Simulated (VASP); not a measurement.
Wanted: the native input for a VASP 6.6.1 run.

```
Task                   : relaxation of cell and atoms
Functional             : PBE
Potentials or basis    : VASP PAW PBE potentials, release 64 (Nb_sv, B)
Cutoff                 : 500 eV
k mesh                 : 6 × 6 × 6
Occupations            : gaussian, width 0.1 eV
Spin                   : no spin polarisation
Dipole correction      : no
Further INCAR settings : ALGO = Normal; EDIFF = 1e-07; IBRION = 2; EDIFFG = -0.04; NSW = 90; ISIF = 3
```

The structure of NbB3 lies in POSCAR:

```
NbB3
1.0
    3.5456298532      0.0000000000      0.0000000000
    0.0000000000      3.5456298532      0.0000000000
    0.0000000000      0.0000000000      3.5456298532
Nb B
1 3
Direct
    0.0000000000      0.0000000000      0.0000000000
    0.5000000000      0.0000000000      0.0000000000
    0.0000000000      0.5000000000      0.0000000000
    0.0000000000      0.0000000000      0.5000000000
```

The input as run:

INCAR

```
SYSTEM = NbB3
ALGO = Normal
EDIFF = 1E-7
EDIFFG = -0.04
ENCUT = 500
GGA = PE
GGA_COMPAT = .False.
IBRION = 2
ISIF = 3
ISMEAR = 0
LASPH = .True.
LCHARG = .False.
LREAL = .False.
LWAVE = .False.
NELM = 120
NELMIN = 4
NSW = 90
PREC = Accurate
SIGMA = 0.1
```

KPOINTS

```
k-points
0
Gamma
  6 6 6
  0 0 0
```

Potentials or basis: VASP PAW PBE potentials, release 64 (Nb_sv, B).

Run with:

```sh
$ cat potpaw_PBE.64/Nb_sv/POTCAR potpaw_PBE.64/B/POTCAR > POTCAR
$ mpirun -np 1 vasp_std > vasp.out
```

Results of the run:

* Relaxed volume: 20.41 Å³/atom
* Relaxed cell: a = 4.338 Å, b = 4.338 Å, c = 4.338 Å, α = 90.00°, β = 90.00°, γ = 90.00°
* Space group after relaxing (to 0.1 Å): Pm-3m (No. 221)
* Energy gained by relaxing: 1804.9 meV/atom
* Ionic steps: 4
* Pressure after relaxing: -0.2 GPa
* Band gap on the k mesh: zero (bands 11 and 12 overlap by 3.67 eV)

Caveat: the volume moved by over 15 % at a fixed basis, so the end points are rough.

Wall time 100 s on 1 thread of Intel Xeon 8481C (shared host), peak memory 0.16 GiB.
